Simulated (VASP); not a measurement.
Sc: electric field gradients with PBE

The system is Sc.

```
Sc
1.0
     0.00000    3.22972    3.22972
     3.22972    0.00000    3.22972
     3.22972    3.22972    0.00000
Sc
2
Direct
  0.00000 0.00000 0.00000
  0.25000 0.25000 0.25000
```

This isn't the form of Sc at room conditions, which is hcp.

- Program: VASP 6.6.1
- Task: electric field gradients
- Functional: PBE
- Potentials or basis: VASP PAW PBE potentials, release 64 (Sc_sv)
- Cutoff: 520 eV
- k mesh: 10 × 10 × 10
- Occupations: fermi-dirac, width 0.03 eV
- Spin: no spin polarisation
- Dipole correction: no
- Further INCAR settings: ALGO = Normal; EDIFF = 1e-08; NBANDS = 18

```json
{
 "Pressure": "0.0 GPa",
 "Band gap on the k mesh": "zero (bands 11 and 12 overlap by 0.55 eV)",
 "Largest electric field gradient by atom": "zero within the noise of the run"
}
```

Levels at points of the mesh, in eV from the Fermi level:
| k point | band 7 | band 8 | band 9 | band 10 | band 11 | band 12 | band 13 | band 14 | band 15 | band 16 |
| --- | --- | --- | --- | --- | --- | --- | --- | --- | --- | --- |
| (0.00, 0.00, 0.00) | -28.32 | -28.32 | -4.11 | -0.02 | -0.02 | 0.21 | 0.21 | 0.21 | 1.59 | 1.59 |
| (0.50, 0.00, 0.00) | -28.27 | -28.27 | -1.86 | -1.00 | -0.06 | -0.06 | 0.33 | 0.33 | 0.41 | 2.23 |
| (0.50, 0.50, 0.00) | -28.22 | -28.22 | -1.07 | -1.07 | -0.22 | -0.22 | 0.44 | 0.44 | 1.65 | 1.65 |

Wall time 81 s on 1 thread of Intel Xeon 8259CL (shared host), peak memory 0.22 GiB.
